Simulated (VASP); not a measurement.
System: HfSi11N16 (a cell with a defect).

```
Si N Hf
1.0
     7.66339    0.00000    0.00000
    -3.83169    6.63669    0.00000
     0.00000    0.00000    5.85228
Si N Hf
11 16 1
Cartesian
  -1.3842 5.4576 2.1755
  2.1701 1.5209 0.7353
  4.0426 3.9041 0.7374
  -0.2991 2.7273 2.1443
  1.6092 5.0528 2.1859
  5.1703 1.1144 0.7363
  -1.3820 5.4595 5.1409
  4.1291 3.9720 3.6657
  -0.2972 2.7307 5.1673
  1.6106 5.0528 5.1264
  5.3427 1.1244 3.6629
  -0.0051 4.4271 2.1636
  3.7768 2.1696 0.7483
  4.8502 4.4707 2.1693
  -1.3953 6.4389 0.7331
  2.4531 4.6102 0.7304
  1.2351 2.0314 2.0232
  -1.1970 2.2699 0.7291
  5.3060 0.1582 2.2022
  -0.0027 4.4293 5.1358
  4.1050 2.2762 3.6866
  4.8520 4.4757 5.1605
  -1.4160 6.3001 3.6584
  2.4385 4.5123 3.6562
  1.2384 2.0409 5.2996
  -0.9298 2.1591 3.6568
  5.3037 0.1574 5.1191
  2.2192 1.6432 3.6610
```

Base run:

| Property | Result |
| --- | --- |
| Program | VASP 6.6.1 |
| Functional | r2SCAN |
| Potentials or basis | VASP PAW PBE potentials, release 64 (Si, N, Hf_pv) |
| Cutoff | 580 eV |
| k mesh | 1 × 1 × 1, shifted |
| Occupations | fermi-dirac, width 0.01 eV |
| Spin | no spin polarisation |

Its results: band gap on the k mesh 4.94 eV; pressure 4.9 GPa; largest force 0.272 eV/Å.

Question: The run is repeated on the same cell with these changes: functional from r2SCAN to LDA; potentials or basis from VASP PAW PBE potentials, release 64 (Si, N, Hf_pv) to VASP PAW LDA potentials, release 64 (Si, N, Hf_pv); cutoff from 580 eV to 520 eV. What comes out?

Answer: Band gap on the k mesh 4.26 eV; pressure 1.6 GPa; largest force 0.226 eV/Å.

Caveats: spin-orbit coupling is left out, which moves the levels of the heavy elements; the PAW data sets were made with another functional, which shifts forces and pressure a little (at least some runs).

A k mesh can miss the band edges.

Wall time of the runs with 28 atoms in the input: r2SCAN single point, 7.7 min; LDA single point, 8 min. They ran on one MPI rank of Intel Xeon 8481C. Launch command: `mpirun -np 1 vasp_std > vasp.out`. This isn't a like-for-like benchmark. The hosts were shared with other jobs, which can slow a run.
